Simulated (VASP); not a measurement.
A run of VASP 6.6.1 is set up as follows.

Contents of INCAR:

```
SYSTEM = NbTeS
PREC = Accurate
ENCUT = 400
EDIFF = 1E-6
ISMEAR = 0
SIGMA = 0.1
LREAL = .False.
LASPH = .True.
NELM = 120
ALGO = Normal
ISIF = 2
LWAVE = .False.
LCHARG = .True.
LDIPOL = .True.
IDIPOL = 3
DIPOL = 0.5 0.5 0.500
GGA = PE
IVDW = 12
LELF = .True.
LVHAR = .True.
LVACPOTAV = .True.
NBANDS = 20
GGA_COMPAT = .False.
NELMDL = -8
```

The input KPOINTS:

```
Automatic mesh
0
Gamma
  15 15 1
  0 0 0
```

Contents of POSCAR:

```
NbTeS
1.0
    3.3940000000      0.0000000000      0.0000000000
   -1.6970000000      2.9392902205      0.0000000000
    0.0000000000      0.0000000000     32.0000000000
Nb S Te
1 1 1
Direct
    0.0000000000      0.0000000000      0.5055537711
    0.3333333333      0.6666666667      0.5491338187
    0.6666666667      0.3333333333      0.4451650687
```

Potentials or basis: VASP PAW PBE potentials, release 64 (Nb_sv, S, Te).

Run with:

```sh
$ cat potpaw_PBE.64/Nb_sv/POTCAR potpaw_PBE.64/S/POTCAR potpaw_PBE.64/Te/POTCAR > POTCAR
$ mpirun -np 1 vasp_std > vasp.out
```

Estimate the dispersion energy per atom.

-0.370 eV.

Predict the band gap on the k mesh.

zero (an odd number of electrons rules out a gap without spin polarisation).

Predict the largest force.

0.968 eV/Å.

Forces in eV/Å, atoms in the order of the input:
```
Nb   0.000  0.000 -0.043
S    0.000  0.000  0.968
Te   0.000  0.000 -0.925
```

Caveat: spin-orbit coupling is left out, which moves the levels of the heavy elements; an odd number of electrons without spin polarisation forces a metal; a magnetic or distorted state may lie lower.

The PBE+D3(BJ) single point behind this (3 atoms in its input) needed 3.5 min of wall time on one MPI rank of Intel Xeon (Emerald Rapids). The host was shared with other jobs, which can slow a run.
